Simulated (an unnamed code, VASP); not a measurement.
Al3InAs4 in VASP and in the unnamed code

```
Al In As
1.0
     4.14500    0.00000    0.00000
     0.00000    4.12628    5.80931
     0.00000   -4.12628    5.80931
Al In As
3 1 4
Cartesian
  0.0000 0.0000 11.6170
  2.0725 -2.0568 8.7102
  2.0725 2.0568 8.7102
  0.0000 0.0000 5.8140
  0.0000 2.1510 7.3281
  2.0725 0.0000 4.2249
  0.0000 -2.1510 7.3281
  2.0725 0.0000 10.1699
```

Alike in both runs: task relaxation of cell and atoms; functional PBE; k mesh 8 × 4 × 4; occupations gaussian, width 0.02 eV; no spin polarisation.

```csv
,VASP,unnamed code
version,VASP 6.6.1,unnamed code
potentials or method,"VASP PAW PBE potentials, release 64 (Al, In_d, As)","scalar-relativistic, plane waves, PAW"
plane-wave cutoff (eV),600,420
valence electrons in the cell,42,82
```

```tsv
	VASP	unnamed code	unnamed code less VASP
gap on the k mesh at the Fermi level, each at its own relaxed structure (eV)	0.96	0.97	+0.010
relaxed volume (Å³/atom)	24.93	24.88	-0.050
relaxed length of the cell vector where the two differ most in proportion (Å)	7.157	7.151	-0.0053
```

VASP's potentials hold 42 valence electrons a cell and the unnamed code's 82, so a difference there can come from the potentials and not from the codes.

Cost of the runs:

|  | VASP | unnamed code |
| --- | --- | --- |
| wall time | not given | 228 s |
| run on | 1 core | 1 thread |
| processor | Intel Xeon 6975P-C (Granite Rapids) | Intel Xeon at 2.5 GHz (Skylake/Cascade Lake) |
| launch command | `mpirun -np 1 vasp_std > vasp.out` | `dft run input.yaml --threads 1 --pin off --max-ram 2560MiB --backend cpu --events-out ev --progress --plain --runs-dir out` |

Each run was timed once on a host shared with other jobs, which can slow it. The unnamed code's time covers its whole relaxation, of 4 steps. The unnamed code was a development build.
